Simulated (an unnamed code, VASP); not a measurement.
# SiGe in VASP and in the unnamed code

```
Si Ge
1.0
     3.90445    0.00000    0.00000
    -1.95223    3.38135    0.00000
     0.00000    0.00000    6.45078
Si Ge
2 2
Cartesian
  1.9522 1.1271 5.7019
  0.0000 2.2542 2.4765
  1.9522 1.1271 3.2047
  0.0000 2.2542 -0.0207
```

Change from the starting cell: mode 10 (412.1 1/cm) frozen in, largest displacement +0.060 Å.

Alike in both runs: task single point; functional r2SCAN; k mesh 12 × 12 × 4; occupations gaussian, width 0.05 eV; no spin polarisation.

```csv
,VASP,unnamed code
version,VASP 6.6.1,unnamed code
potentials or method,"VASP PAW PBE potentials, release 64 (Si, Ge_d)","scalar-relativistic, plane waves, PAW"
plane-wave cutoff (eV),550,500
valence electrons in the cell,36,36
```

```tsv
	VASP	unnamed code	unnamed code less VASP
gap on the k mesh at the Fermi level (eV)	0.38	0.38	-0.001
least direct gap on the mesh (eV)	0.42	0.43	+0.007
pressure (GPa)	0.3	0.3	+0.03
traceless stress, the component that is largest in VASP (GPa)	-2.70	-2.70	+0.004
rms of the force components (eV/Å)	0.552	0.549	-0.0030
```

VASP's potentials were made for PBE, not for r2SCAN. Atom by atom the forces differ by 0.003 eV/Å (rms over components).

Run times:

- unnamed code: 7.8 s of wall time on 2 threads of an AMD EPYC 7R32 (Zen 2), started by `dft run input.yaml --threads 2 --pin off --max-ram 5120MiB --backend cpu --events-out ev --progress --plain --runs-dir out`.

Each time is that of a single run on a shared host, so it is rough. A time includes anything else that the run computed. The unnamed code was a development build. These times show the scale of the cost.
